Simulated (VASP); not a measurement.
Runs of VASP 6.6.1 on Ca. The structure is that of space group I4/mmm (No. 139), or close to it. The cells are those of the table. 

```csv
cell,further INCAR settings,gap on the mesh (eV),pressure (GPa)
"a = 4.154, b = 4.154, c = 4.729 Å, 2 atoms",ALGO = Fast; EDIFF = 1e-06; NBANDS = 17,none,(a)
"a = 4.414, b = 4.414, c = 4.142 Å, 2 atoms",ALGO = Fast; EDIFF = 1e-06; NBANDS = 17,none,(b)
"a = 4.501, b = 4.501, c = 4.203 Å, 2 atoms",ALGO = Fast; EDIFF = 1e-06; NBANDS = 17,none,-0.8
"a = 4.154, b = 4.154, c = 4.409 Å, 2 atoms",ALGO = Fast; EDIFF = 1e-06; NBANDS = 17,none,1.1
"a = 4.241, b = 4.241, c = 4.543 Å, 2 atoms",ALGO = Fast; EDIFF = 1e-07; NBANDS = 17,none,-0.2
"a = 4.501, b = 4.501, c = 4.057 Å, 2 atoms",ALGO = Fast; EDIFF = 1e-06; NBANDS = 17,none,-0.3
```

Alike in all rows: task single point; level PBEsol; potentials or basis VASP PAW PBE potentials, release 64 (Ca_sv); no spin polarisation; k mesh 10 × 10 × 10; cutoff (eV) 520; smearing gaussian 0.1 eV.

**Question.** Estimate the missing entries.

**Answer.** (a) -0.1; (b) 0.0.

Caveats: the PAW data sets were made with another functional, which shifts forces and pressure a little.

A gap of «none» marks levels without a gap at the run's occupations.

Run times: 6 timed runs behind this (PBEsol single point; inputs of 2 atoms) needed 65 s to 1.7 min of wall time each (median 70 s), on one MPI rank of Intel Xeon 6975P-C (Granite Rapids). Launch command: `mpirun -np 1 vasp_std > vasp.out`. The hosts were shared with other jobs.
